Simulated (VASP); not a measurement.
# MgO (Fm-3m) in VASP: notebook, part 2 of 2

VASP 6.6.1.

### 3 G0W0 quasiparticle levels, PBE

Contents of POSCAR:

```
MgO
1.0
    0.0000000000      2.1055000000      2.1055000000
    2.1055000000      0.0000000000      2.1055000000
    2.1055000000      2.1055000000      0.0000000000
Mg O
1 1
Direct
    0.0000000000      0.0000000000      0.0000000000
    0.5000000000      0.5000000000      0.5000000000
```

Contents of INCAR.step1:

```
  PREC = Accurate
  ENCUT = 500
  EDIFF = 1E-8
  ISMEAR = 0
  SIGMA = 0.01
  LREAL = F
  LASPH = T
  NELM = 80
  ALGO = Normal
  LWAVE = T
  LCHARG = F
  GGA = PE
```

Contents of INCAR.step2:

```
  PREC = Accurate
  ENCUT = 500
  EDIFF = 1E-8
  ISMEAR = 0
  SIGMA = 0.01
  LREAL = F
  LASPH = T
  NELM = 1
  ALGO = Exact
  LWAVE = T
  LCHARG = F
  GGA = PE
  NBANDS = 506
  LOPTICS = T
  ISTART = 1
```

Contents of INCAR.step3:

```
  PREC = Accurate
  ENCUT = 500
  EDIFF = 1E-8
  ISMEAR = 0
  SIGMA = 0.01
  LREAL = F
  LASPH = T
  ALGO = EVGW0
  LWAVE = F
  LCHARG = F
  GGA = PE
  NELMGW = 1
  NBANDS = 506
  ENCUTGW = 200
  NOMEGA = 48
  PRECFOCK = Fast
  ISTART = 1
  NBANDSGW = 12
```

Contents of KPOINTS:

```
regular mesh
0
Gamma
  2 2 2
```

Potentials or basis: VASP PAW PBE potentials, release 64 (Mg_GW, O_GW).

Started as:

```
> cat potpaw_PBE.64/Mg_GW/POTCAR potpaw_PBE.64/O_GW/POTCAR > POTCAR
> cp INCAR.step1 INCAR
> mpirun -np 1 vasp_std > vasp.out
> cp INCAR.step2 INCAR
> mpirun -np 1 vasp_std > vasp.out
> cp INCAR.step3 INCAR
> mpirun -np 1 vasp_std > vasp.out
```

OUTCAR:

```text
PREC = Accurate
   ENCUT = 500
   EDIFF = 1E-8
   ISMEAR = 0
   LREAL = F
   LASPH = T
   GGA = PE
   NELMGW = 1
   ENCUTGW = 200
   PRECFOCK = Fast
   ISTART = 1

 ion  position               nearest neighbor table
   1  0.000  0.000  0.000-   2 2.11   2 2.11   2 2.11   2 2.11   2 2.11   2 2.11
   2  0.500  0.500  0.500-   1 2.11   1 2.11   1 2.11   1 2.11   1 2.11   1 2.11

  LATTYP: Found a face centered cubic cell.
 ALAT       =     4.2110000000

  Lattice vectors:

 A1 = (   0.0000000000,   2.1055000000,   2.1055000000)
 A2 = (   2.1055000000,   0.0000000000,   2.1055000000)
 A3 = (   2.1055000000,   2.1055000000,   0.0000000000)

Analysis of symmetry for initial positions (statically):
=====================================================================
 Subroutine PRICEL returns:
 Original cell was already a primitive cell.

 Routine SETGRP: Setting up the symmetry group for a
 face centered cubic supercell.

 Subroutine GETGRP returns: Found 48 space group operations
 (whereof 48 operations were pure point group operations)
 out of a pool of 48 trial point group operations.

The static configuration has the point symmetry O_h .

Analysis of symmetry for dynamics (positions and initial velocities):
=====================================================================
 Subroutine PRICEL returns:
 Original cell was already a primitive cell.

 Routine SETGRP: Setting up the symmetry group for a
[... 99 lines left out ...]
   ISMEAR =     0;   SIGMA  =   0.01  broadening in eV -4-tet -1-fermi 0-gaus
   EFERMI_NEDOS =   21; number of points for ismear=-14 and -15
   IALGO  =     38    algorithm
   IMIX   =      4    mixing-type and parameters
     AMIX     =   0.40;   BMIX     =  1.00
     AMIX_MAG =   1.60;   BMIX_MAG =  1.00
  volume/ion in A,a.u.               =       9.33        62.99
  Fermi-wavevector in a.u.,A,eV,Ry     =   1.234259  2.332411 20.727046  1.523395
  Thomas-Fermi vector in A             =   2.368956
   LORBIT       =      0    0 simple, 1 ext, 2 COOP (PROOUT), +10 PAW based schemes
   GGA     = PE    functional components
   LHFCALC =     T    Hartree Fock is set to
   PRECFOCK=fast      Normal, Fast or Accurate (Low or Medium for compatibility)
   ENCUT4O =  -1.0   cutoff for four orbital integrals eV
   NKREDX  =     1    reduce k-point grid by
   NKREDY  =     1    reduce k-point grid by
   NKREDZ  =     1    reduce k-point grid by
   AEXX    =    1.0000 exact exchange contribution
   HFSCREEN=    0.0000 screening length (either q_TF or 0.3 A-1)
   HFSCREENC=   0.0000 screening length for correlation (either q_TF or 0.3 A-1)
   ENCUTFOCK=  -1.0 apply spherical cutoff to Coloumb kernel
   IVDW    =     0    specifies the selected vdW correction
   LEPSILON=     F    determine dielectric tensor
   LRPA    =     F    only Hartree local field effects (RPA)
   LRPAFORCE           =     F    calculate RPA forces
   ENCUTGW             = 200.0    cutoff for response function in eV
   ENCUTGWSOFT         = 160.0    soft cutoff for Coulomb kernel in GW response function in eV
   ENCUTLF             =  -1.0    cutoff for local field effects
   NELMGW              =     1    number of iterations in solving QP/BSE equation
   NELMHF              =     1    number of iterations in the inner HF iteration
   NKREDLFX            =     1    NKREDLFY  =   1   NKREDLFZ  =   1
 non-spin polarized calculation
 Gauss-broadening in eV      SIGMA  =   0.01
  energy-cutoff  :      500.00
  volume of cell :       18.67
 maximum number of plane-waves:       476
 NGX is ok and might be reduce to    24
   NGX = 11   NGY = 11   NGZ = 11
 maximum number of plane-waves:       120

 QP shifts <psi_nk| G(iteration)W_0 |psi_nk>: iteration 1
 for sc-GW calculations column KS-energies equals QP-energies in previous step
 and V_xc(KS)=  KS-energies - (<T + V_ion + V_H > + <T+V_H+V_ion>^1  + <V_x>^1)

 k-point   1 :       0.0000    0.0000    0.0000
  band No.  KS-energies  QP-energies   sigma(KS)   V_xc(KS)     V^pw_x(r,r')   Z            occupation Imag(sigma)

      1     -13.6537     -16.2902     -21.4649     -18.0055     -29.7069       0.7622       2.0000       1.2391
      2       3.6850       2.3455     -21.4272     -19.6833     -25.9711       0.7681       2.0000       0.2356
      3       3.6850       2.3455     -21.4272     -19.6833     -25.9711       0.7681       2.0000       0.2356
      4       3.6850       2.3455     -21.4272     -19.6833     -25.9711       0.7681       2.0000       0.2356
      5       8.1678       9.0058     -11.0610     -12.1429      -6.4959       0.7745       0.0000      -0.1769
      6      19.0813      19.6865      -8.1352      -8.8994      -2.8153       0.7918       0.0000      -0.1956
      7      19.0813      19.6865      -8.1352      -8.8994      -2.8153       0.7918       0.0000      -0.1956
      8      19.0813      19.6865      -8.1352      -8.8994      -2.8153       0.7918       0.0000      -0.1956
      9      23.0907      22.9454      -7.7612      -7.5740      -1.4619       0.7764       0.0000      -0.7320
     10      24.7501      25.6477      -8.6652      -9.8061      -3.1631       0.7867       0.0000      -0.2069
     11      24.7501      25.6477      -8.6652      -9.8061      -3.1631       0.7867       0.0000      -0.2069
     12      27.2693      28.3382      -8.1115      -9.3913      -1.8157       0.8352       0.0000      -0.7317
[... 20 lines left out ...]
      1     -12.0409     -14.5408     -23.1863     -19.7807     -31.2760       0.7341       2.0000       1.0894
      2      -0.5795      -2.3382     -17.3144     -14.9960     -21.6574       0.7586       2.0000       0.2108
      3       2.2681       0.7614     -20.0284     -18.0417     -24.5446       0.7584       2.0000       0.2403
      4       2.2681       0.7614     -20.0284     -18.0417     -24.5446       0.7584       2.0000       0.2403
      5      12.4359      12.7967      -7.8970      -8.3484      -2.9064       0.7993       0.0000      -0.1470
      6      13.2245      14.0278      -8.5136      -9.5313      -3.5282       0.7893       0.0000      -0.1529
      7      16.6850      17.8624     -13.6538     -15.2067      -8.3598       0.7582       0.0000      -0.2028
      8      22.3234      23.5235     -10.8046     -12.3784      -4.7725       0.7625       0.0000      -0.3682
      9      22.3234      23.5235     -10.8046     -12.3784      -4.7725       0.7625       0.0000      -0.3682
     10      28.6235      29.8962      -9.9462     -11.5628      -3.8605       0.7872       0.0000      -0.5963
     11      30.0854      31.2358      -8.8715     -10.3349      -3.2041       0.7861       0.0000      -0.2908
     12      34.0310      34.5578      -7.7045      -8.3863      -1.4597       0.7726       0.0000      -0.6965
```

Run time: 17 s. Hardware: 1 thread of Intel Xeon 6975P-C (Granite Rapids), shared host; peak memory 0.17 GiB.

Results:

| Quantity | Value |
| --- | --- |
| Quasiparticle gap | 6.66 eV |
| Least direct quasiparticle gap | 6.66 eV |
| Band gap of the starting levels on the mesh | 4.48 eV |
| Least direct gap of the starting levels on the mesh | 4.48 eV |

Caveat: the k points lie up to 1.29 Å⁻¹ apart, too coarse for converged energies, forces and pressures; bands, screening cutoff and mesh are small and nothing is extrapolated, so the quasiparticle values aren't converged.

### 4 G0W0 quasiparticle levels, PBE

POSCAR is that of step 3.

Contents of INCAR.step1:

```
ALGO = Normal
EDIFF = 1E-8
ENCUT = 500
GGA = PE
ISMEAR = 0
LASPH = T
LCHARG = F
LREAL = F
LWAVE = T
NELM = 80
PREC = Accurate
SIGMA = 0.01
```

Contents of INCAR.step2:

```
ALGO = Exact
EDIFF = 1E-8
ENCUT = 500
GGA = PE
ISMEAR = 0
ISTART = 1
LASPH = T
LCHARG = F
LOPTICS = T
LREAL = F
LWAVE = T
NBANDS = 1412
NELM = 1
PREC = Accurate
SIGMA = 0.01
```

Contents of INCAR.step3:

```
ALGO = EVGW0
EDIFF = 1E-8
ENCUT = 500
ENCUTGW = 200
GGA = PE
ISMEAR = 0
ISTART = 1
LASPH = T
LCHARG = F
LREAL = F
LWAVE = F
NBANDS = 1412
NBANDSGW = 12
NELMGW = 1
NOMEGA = 48
PREC = Accurate
PRECFOCK = Fast
SIGMA = 0.01
```

Contents of KPOINTS:

```
k-points
0
Gamma
  2 2 2
```

Potentials or basis: VASP PAW PBE potentials, release 64 (Mg_GW, O_GW).

Started as:

```
> cat potpaw_PBE.64/Mg_GW/POTCAR potpaw_PBE.64/O_GW/POTCAR > POTCAR
> cp INCAR.step1 INCAR
> mpirun -np 1 vasp_std > vasp.out
> cp INCAR.step2 INCAR
> mpirun -np 1 vasp_std > vasp.out
> cp INCAR.step3 INCAR
> mpirun -np 1 vasp_std > vasp.out
```

OUTCAR:

```text
EDIFF = 1E-8
   ENCUT = 500
   ENCUTGW = 200
   GGA = PE
   ISMEAR = 0
   ISTART = 1
   LASPH = T
   LREAL = F
   NELMGW = 1
   PREC = Accurate
   PRECFOCK = Fast

 ion  position               nearest neighbor table
   1  0.000  0.000  0.000-   2 2.11   2 2.11   2 2.11   2 2.11   2 2.11   2 2.11
[... 179 lines left out ...]
      2       3.6850       2.3455     -21.4272     -19.6833     -25.9711       0.7681       2.0000       0.2356
      3       3.6850       2.3455     -21.4272     -19.6833     -25.9711       0.7681       2.0000       0.2356
      4       3.6850       2.3455     -21.4272     -19.6833     -25.9711       0.7681       2.0000       0.2356
      5       8.1678       9.0058     -11.0610     -12.1429      -6.4959       0.7745       0.0000      -0.1769
      6      19.0813      19.6865      -8.1352      -8.8994      -2.8153       0.7918       0.0000      -0.1956
      7      19.0813      19.6865      -8.1352      -8.8994      -2.8153       0.7918       0.0000      -0.1956
      8      19.0813      19.6865      -8.1352      -8.8994      -2.8153       0.7918       0.0000      -0.1956
      9      23.0907      22.9454      -7.7612      -7.5740      -1.4619       0.7764       0.0000      -0.7320
     10      24.7501      25.6477      -8.6652      -9.8061      -3.1631       0.7867       0.0000      -0.2069
     11      24.7501      25.6477      -8.6652      -9.8061      -3.1631       0.7867       0.0000      -0.2069
     12      27.2693      28.3381      -8.1115      -9.3913      -1.8157       0.8352       0.0000      -0.7316
[... 20 lines left out ...]
      1     -12.0409     -14.5408     -23.1863     -19.7807     -31.2760       0.7341       2.0000       1.0894
      2      -0.5795      -2.3382     -17.3144     -14.9960     -21.6574       0.7586       2.0000       0.2108
      3       2.2681       0.7614     -20.0284     -18.0417     -24.5446       0.7584       2.0000       0.2403
      4       2.2681       0.7614     -20.0284     -18.0417     -24.5446       0.7584       2.0000       0.2403
      5      12.4359      12.7967      -7.8970      -8.3484      -2.9064       0.7993       0.0000      -0.1470
      6      13.2245      14.0278      -8.5136      -9.5313      -3.5282       0.7893       0.0000      -0.1529
      7      16.6850      17.8624     -13.6538     -15.2067      -8.3598       0.7582       0.0000      -0.2028
      8      22.3234      23.5235     -10.8046     -12.3784      -4.7725       0.7625       0.0000      -0.3682
      9      22.3234      23.5235     -10.8046     -12.3784      -4.7725       0.7625       0.0000      -0.3682
     10      28.6235      29.8962      -9.9462     -11.5628      -3.8605       0.7872       0.0000      -0.5963
     11      30.0854      31.2358      -8.8715     -10.3349      -3.2041       0.7861       0.0000      -0.2908
     12      34.0310      34.5578      -7.7045      -8.3863      -1.4597       0.7726       0.0000      -0.6965
```

OUTCAR.step1:

```text
EDIFF = 1E-8
   ENCUT = 500
   GGA = PE
   ISMEAR = 0
   LASPH = T
[... 230 lines left out ...]
 -----------------------------------------------------------------------------------
      0.00000      0.00000      0.00000        -0.000000     -0.000000      0.000000
      2.10550      2.10550      2.10550         0.000000      0.000000     -0.000000
 -----------------------------------------------------------------------------------
    total drift:                               -0.000000     -0.000000      0.000000

  FREE ENERGIE OF THE ION-ELECTRON SYSTEM (eV)
  ---------------------------------------------------
  free  energy   TOTEN  =       -11.0559850772 eV

  energy  without entropy=      -11.0559850772  energy(sigma->0) =      -11.05598508
```

It took 20 s on 1 thread of Intel Xeon Platinum 8488C (Sapphire Rapids), shared host; peak memory 0.42 GiB.

Results:

```
Quasiparticle gap                                   : 6.66 eV
Least direct quasiparticle gap                      : 6.66 eV
Band gap of the starting levels on the mesh         : 4.48 eV
Least direct gap of the starting levels on the mesh : 4.48 eV
```

Caveat: the k points lie up to 1.29 Å⁻¹ apart, too coarse for converged energies, forces and pressures; bands, screening cutoff and mesh are small and nothing is extrapolated, so the quasiparticle values aren't converged.
